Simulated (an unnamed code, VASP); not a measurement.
## AgO in VASP and in the unnamed code

```
Ag O
1.0
     0.00000    2.52840    2.52840
     2.52840    0.00000    2.52840
     2.52840    2.52840    0.00000
Ag O
1 1
Direct
  0.00000 0.00000 0.00000
  0.75000 0.75000 0.75000
```

Change from the starting cell: strain +0.050 along x and y, +0.050 along z, atoms carried along.

Alike in both runs: task single point; functional PBEsol; k mesh 18 × 18 × 18; occupations gaussian, width 0.15 eV; no spin polarisation.

|  | VASP | unnamed code |
| --- | --- | --- |
| version | VASP 6.6.1 | unnamed code |
| potentials or method | VASP PAW PBE potentials, release 64 (Ag, O) | scalar-relativistic, plane waves, PAW |
| plane-wave cutoff (eV) | 520 | 420 |
| valence electrons in the cell | 17 | 25 |

|  | VASP | unnamed code | unnamed code less VASP |
| --- | --- | --- | --- |
| gap on the k mesh at the Fermi level (eV) | none | none | - |
| pressure (GPa) | -6.0 | -5.9 | +0.13 |

VASP's potentials were made for PBE, not for PBEsol. A gap of «none» marks a metal or a gap that the smearing closes. VASP's potentials hold 17 valence electrons a cell and the unnamed code's 25, so a difference there can come from the potentials and not from the codes.

Run times:

|  | VASP | unnamed code |
| --- | --- | --- |
| wall time | not given | 8.5 s |
| run on | 1 core | 1 thread |
| processor | Intel Xeon Platinum 8488C (Sapphire Rapids) | Arm Neoverse V1 |
| launch command | `mpirun -np 1 vasp_std > vasp.out` | `dft run input.yaml --threads 1 --pin off --max-ram 2560MiB --backend cpu --events-out ev --progress --plain --runs-dir out` |

Each run was timed once on a shared host, so it is rough. A run may also have computed things that aren't shown. The unnamed code was a development build.
